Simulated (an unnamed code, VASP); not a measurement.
Al2O3: VASP beside the unnamed code

The input INCAR:

```
PREC     = Accurate       # precision mode
ENCUT    = 1340           # plane-wave cutoff, eV
EDIFF    = 1E-6           # SCF threshold, eV
ISMEAR   = 0              # smearing method
SIGMA    = 0.05           # smearing width, eV
LREAL    = False          # projectors in reciprocal space
LASPH    = True           # aspherical terms in the spheres
NELM     = 120            # most SCF steps
ALGO     = Normal         # electronic algorithm
ISIF     = 2              # what is computed and relaxed
LWAVE    = False          # write WAVECAR
LCHARG   = False          # write CHGCAR
NBANDS   = 20             # bands
GGA_COMPAT= False
```

Contents of KPOINTS:

```
Automatic mesh
0
Gamma
  12 12 4
```

The input POSCAR:

```
Al2O3
1.0
    3.0174825440      0.0000000000      0.0000000000
   -1.5087412720      2.6132165386      0.0000000000
    0.0000000000      0.0000000000      6.9686651220
Al O
2 3
Direct
    0.0000000000      0.0000000000      0.2779510000
    0.0000000000      0.0000000000      0.7220490000
    0.3333333333      0.6666666667      0.1994540000
    0.6666666667      0.3333333333      0.8005460000
    0.0000000000      0.0000000000      0.5000000000
```

Input for the unnamed code:

```yaml
crystal:
  lattice:
    - [3.017482544, 0.0, 0.0]
    - [-1.508741272, 2.6132165386, 0.0]
    - [0.0, 0.0, 6.968665122]
  atoms:
    - { symbol: Al, position: [0.0, 0.0, 0.277951] }
    - { symbol: Al, position: [0.0, 0.0, 0.722049] }
    - { symbol: O, position: [0.3333333333, 0.6666666667, 0.199454] }
    - { symbol: O, position: [0.6666666667, 0.3333333333, 0.800546] }
    - { symbol: O, position: [0.0, 0.0, 0.5] }
basis:
  ecutwfc: 420
kpoints:
  mp_grid: { grid: [12, 12, 4] }
hamiltonian:
  xc: lda
scf:
  occupations: { method: gaussian, width: 0.05 }
output:
  forces: true
  stress: true
  eigenvalues: true
  write_density: true
  write_potential: true
  elf: true
  volumetric_format: npy
```

Change from the starting cell: strain +0.000 along x and y, -0.080 along z, atoms carried along.

Alike in both runs: task single point; functional LDA; k mesh 12 × 12 × 4; occupations gaussian, width 0.05 eV; no spin polarisation.

```csv
,VASP,unnamed code
version,VASP 6.6.1,unnamed code
potentials or method,"VASP PAW LDA potentials, release 64 (Al, O_h)","scalar-relativistic, plane waves, PAW"
plane-wave cutoff (eV),1340,420
valence electrons in the cell,24,24
```

```tsv
	VASP	unnamed code	unnamed code less VASP
gap on the k mesh at the Fermi level (eV)	3.60	3.62	+0.021
least direct gap on the mesh (eV)	3.60	3.62	+0.021
pressure (GPa)	12.2	11.2	-1.07
traceless stress, the component that is largest in VASP (GPa)	38.02	36.57	-1.451
rms of the force components (eV/Å)	1.892	1.806	-0.0854
```

LDA's correlation is that of Perdew and Zunger in VASP and of Perdew and Wang (1992) in the unnamed code. Atom by atom the forces differ by 0.087 eV/Å (rms over components).

How long it took:

- unnamed code: 8.3 s of wall time on 1 thread of an Intel Xeon at 2.5 GHz (Skylake/Cascade Lake), started by `dft run input.yaml --threads 1 --pin off --max-ram 2560MiB --backend cpu --events-out ev --progress --plain --runs-dir out`.

Each run was timed once on a host shared with other jobs, which can slow it. A time includes anything else that the run computed. The unnamed code was a development build.
